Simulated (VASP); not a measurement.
A run of VASP 6.6.1 is set up as follows.

File INCAR:

```
SYSTEM = GaN
ALGO = Normal
DIPOL = 0.5 0.5 0.641
EDIFF = 1E-6
ENCUT = 520
GGA = PE
GGA_COMPAT = .False.
IDIPOL = 3
ISIF = 2
ISMEAR = 0
IVDW = 13
LASPH = .True.
LCHARG = .False.
LDIPOL = .True.
LREAL = .False.
LWAVE = .False.
NBANDS = 16
NELM = 120
NELMDL = -8
PREC = Accurate
SIGMA = 0.04
```

KPOINTS

```
k-points
0
Gamma
  12 12 1
  0 0 0
```

Contents of POSCAR:

```
GaN
1.0
    3.2593666036      0.0000000000      0.0000000000
   -1.6296833018      2.8226942789      0.0000000000
    0.0000000000      0.0000000000     21.3200000000
Ga N
1 1
Direct
    0.3333333333      0.6666666667      0.6400694094
    0.0000000000      0.0000000000      0.6422980331
```

Potentials or basis: VASP PAW PBE potentials, release 64 (Ga_d, N).

Run with:

```bash
$ cat potpaw_PBE.64/Ga_d/POTCAR potpaw_PBE.64/N/POTCAR > POTCAR
$ mpirun -np 1 vasp_std > vasp.out
```

(1) Predict the band gap on the k mesh.

(2) Estimate the largest force.

(3) Predict the dispersion energy per atom.

Results:

(1) 1.88 eV (least direct gap 2.29 eV).

(2) 0.181 eV/Å.

(3) -0.152 eV.

The PBE+D4 single point behind this (2 atoms in its input) took 54 s (wall time) on one MPI rank of Intel Xeon Platinum 8375C (Ice Lake). The host was shared with other jobs, which can slow a run.
